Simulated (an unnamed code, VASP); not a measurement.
# Two plane-wave programs on KBr

```
CELL_PARAMETERS angstrom
0.00000 3.24927 3.24927
3.24927 0.00000 3.24927
3.24927 3.24927 0.00000
ATOMIC_POSITIONS crystal
K 0.00000 0.00000 0.00000
Br 0.50000 0.50000 0.50000
```

Change from the starting cell: hydrostatic strain -1.6%.

Alike in both runs: task single point; functional r2SCAN; k mesh 6 × 6 × 6; no spin polarisation.

```csv
,VASP,unnamed code
version,VASP 6.6.1,unnamed code
potentials or method,"VASP PAW PBE potentials, release 64 (K_sv, Br)","plane waves, PAW"
plane-wave cutoff (eV),520,500
occupations,"gaussian, width 0.01 eV",fixed
valence electrons in the cell,16,16
```

```tsv
	VASP	unnamed code	unnamed code less VASP
gap on the k mesh at the Fermi level (eV)	5.22	5.21	-0.002
pressure (GPa)	0.9	0.9	-0.01
```

VASP's potentials were made for PBE, not for r2SCAN.

Time and hardware:

- unnamed code: 2 s of wall time on 4 threads of an Arm Neoverse N1, started by `dft run input.yaml --threads 4 --pin off --max-ram 3686MiB --backend cpu --events-out ev --progress --plain --runs-dir out`.

Each run was timed once on a shared host, so it is rough. A time includes anything else that the run computed. The unnamed code was a development build. These times show the scale of the cost.
